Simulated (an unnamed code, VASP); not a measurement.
**One calculation of AlAs, two programs**

The input INCAR:

```
PREC     = Accurate       # precision mode
ENCUT    = 400            # plane-wave cutoff, eV
EDIFF    = 1E-6           # SCF threshold, eV
ISMEAR   = 0              # smearing method
SIGMA    = 0.05           # smearing width, eV
LREAL    = F              # projectors in reciprocal space
LASPH    = T              # aspherical terms in the spheres
NELM     = 120            # most SCF steps
ALGO     = Normal         # electronic algorithm
ISIF     = 2              # what is computed and relaxed
LWAVE    = F              # write WAVECAR
LCHARG   = F              # write CHGCAR
LDIPOL   = T            
IDIPOL   = 3            
DIPOL    = 0.5 0.5 0.366
GGA      = PE             # functional
IVDW     = 12             # dispersion correction
NBANDS   = 16             # bands
GGA_COMPAT= F            
NELMDL   = -8
```

KPOINTS

```
regular mesh
0
Gamma
  9 9 1
```

Contents of POSCAR:

```
AlAs
1.0
    4.0381638309      0.0000000000      0.0000000000
   -2.0190819154      3.4971524622      0.0000000000
    0.0000000000      0.0000000000     18.4172773539
Al As
2 2
Direct
    0.3333333333      0.6666666667      0.2692384212
    0.0000000000      1.0000000000      0.4879807792
    0.6666666667      0.3333333333      0.2443357894
    0.3333333333      0.6666666667      0.4630781474
```

Input for the unnamed code:

```yaml
crystal:
  lattice:
    - [4.0381638309, 0.0, 0.0]
    - [-2.0190819154, 3.4971524622, 0.0]
    - [0.0, 0.0, 18.4172773539]
  atoms:
    - { symbol: Al, position: [0.3333333333, 0.6666666667, 0.2692384212] }
    - { symbol: As, position: [0.6666666667, 0.3333333333, 0.2443357894] }
    - { symbol: Al, position: [0.0, 1.0, 0.4879807792] }
    - { symbol: As, position: [0.3333333333, 0.6666666667, 0.4630781474] }
basis:
  ecutwfc: 420
kpoints:
  mp_grid: { grid: [9, 9, 1] }
hamiltonian:
  xc: pbe
  pseudopotentials: { kind: paw, paw: { folder: soft_1 } }
  dispersion: d3bj
scf:
  occupations: { method: gaussian, width: 0.05 }
output:
  forces: true
  eigenvalues: true
efield:
  axis: 3
  dipole_correction: true
  ramp_width: 0.04
```

Alike in both runs: task single point; functional PBE; dispersion D3(BJ); k mesh 9 × 9 × 1; occupations gaussian, width 0.05 eV; no spin polarisation.

|  | VASP | unnamed code |
| --- | --- | --- |
| version | VASP 6.6.1 | unnamed code |
| potentials or method | VASP PAW PBE potentials, release 64 (Al, As), cutoff 400 eV | scalar-relativistic, plane waves, PAW |
| valence electrons in the cell | 16 | 36 |

```tsv
	VASP	unnamed code	unnamed code less VASP
gap on the k mesh at the Fermi level (eV)	0.79	0.80	+0.002
least direct gap on the mesh (eV)	1.00	1.01	+0.009
rms of the force components (eV/Å)	0.116	0.113	-0.0034
```

VASP's potentials hold 16 valence electrons a cell and the unnamed code's 36, so a difference there can come from the potentials and not from the codes.

Time and hardware:

- unnamed code: 8.8 s of wall time on 1 thread of an Arm Neoverse V2, started by `dft run input.yaml --threads 1 --pin off --max-ram 3072MiB --backend cpu --events-out ev --progress --plain --runs-dir out`.

Each time is that of a single run on a host shared with other jobs, which can slow it. A run may also have computed things that aren't shown. The unnamed code was a development build. These times show the scale of the cost.
